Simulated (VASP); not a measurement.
As: single point with PBE+D3(BJ)

The system is As, a slab with vacuum.

```xyz
2
Lattice="3.5709 0.0000 0.0000 -1.7854 3.0925 0.0000 0.0000 0.0000 23.9178" Properties=species:S:1:pos:R:3 pbc="T T T"
As    1.7854    1.0308   15.5494
As   -1.7854    3.0925   16.9506
```

```json
{"Program": "VASP 6.6.1", "Task": "single point", "Functional": "PBE", "Dispersion": "D3(BJ)", "Potentials or basis": "VASP PAW PBE potentials, release 64 (As)", "Cutoff": "400 eV", "k mesh": "12 × 12 × 1", "Occupations": "gaussian, width 0.04 eV", "Spin": "no spin polarisation"}
```

* Largest force: 0.051 eV/Å
* Band gap on the k mesh: 1.54 eV (least direct gap 2.03 eV)
* Dispersion energy per atom: -0.212 eV

Forces in eV/Å, atoms in the order of the input:
```
As   0.000  0.000 -0.051
As   0.000  0.000  0.051
```

Levels at points of the mesh, in eV from the valence-band top:
| k point | band 2 | band 3 | band 4 | band 5 | band 6 | band 7 | band 8 | band 9 |
| --- | --- | --- | --- | --- | --- | --- | --- | --- |
| (0.00, 0.00, 0.00) | -7.30 | -0.72 | 0.00 | 0.00 | 2.03 | 3.51 | 3.51 | 4.75 |
| (0.50, 0.00, 0.00) | -9.22 | -3.55 | -1.94 | -1.70 | 1.93 | 3.02 | 4.49 | 6.17 |

It used 82 s of CPU time on 1 thread of Intel Xeon 8481C, with other jobs on the host.
